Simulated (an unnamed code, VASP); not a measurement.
**One calculation of Al5GaN6, two programs**

```xyz
12
Lattice="2.0536 -6.1608 0.0000 2.0536 6.1608 0.0000 0.0000 0.0000 4.1058" Properties=species:S:1:pos:R:3 pbc="T T T"
Al    2.0536    2.0656    0.0000
Al    2.0536   -4.1076    2.0529
Al    2.0536   -2.0656    0.0000
Al    2.0536    4.1076    2.0529
Al    0.0000    0.0000    0.0000
Ga    2.0536    0.0000    2.0529
N     2.0536   -2.0981    2.0529
N     2.0536    4.1164    0.0000
N     0.0000    0.0000    2.0529
N     2.0536    0.0000    0.0000
N     2.0536    2.0981    2.0529
N     2.0536   -4.1164    0.0000
```

Alike in both runs: functional PBE; k mesh 4 × 4 × 4; occupations gaussian, width 0.1 eV; no spin polarisation.

The unnamed code relaxed the structure, and its values are those at the end. VASP's run is a single point on that final structure, the one shown.

|  | VASP | unnamed code |
| --- | --- | --- |
| version | VASP 6.6.1 | unnamed code |
| potentials or method | VASP PAW PBE potentials, release 64 (Al, Ga_d, N) | scalar-relativistic, plane waves, PAW |
| plane-wave cutoff (eV) | 520 | 420 |
| valence electrons in the cell | 58 | 58 |

|  | VASP | unnamed code | unnamed code less VASP |
| --- | --- | --- | --- |
| gap on the k mesh at the Fermi level (eV) | 2.77 | 2.79 | +0.015 |
| least direct gap on the mesh (eV) | 3.03 | 3.04 | +0.009 |
| pressure (GPa) | 0.0 | 0.0 | +0.05 |
| rms of the force components (eV/Å) | 0.007 | 0.001 | -0.0056 |

How long it took:

|  | unnamed code | VASP |
| --- | --- | --- |
| wall time | 83 s | not given |
| run on | 1 thread | 1 core |
| processor | Arm Neoverse V1 | AMD EPYC 9R45 (Zen 5) |
| launch command | `dft run input.yaml --threads 1 --pin off --max-ram 2560MiB --backend cpu --events-out ev --progress --plain --runs-dir out` | `mpirun -np 1 vasp_std > vasp.out` |

Each run was timed once on a host shared with other jobs, which can slow it. The unnamed code's time covers its whole relaxation, of 9 steps. The unnamed code was a development build. These times show the scale of the cost.
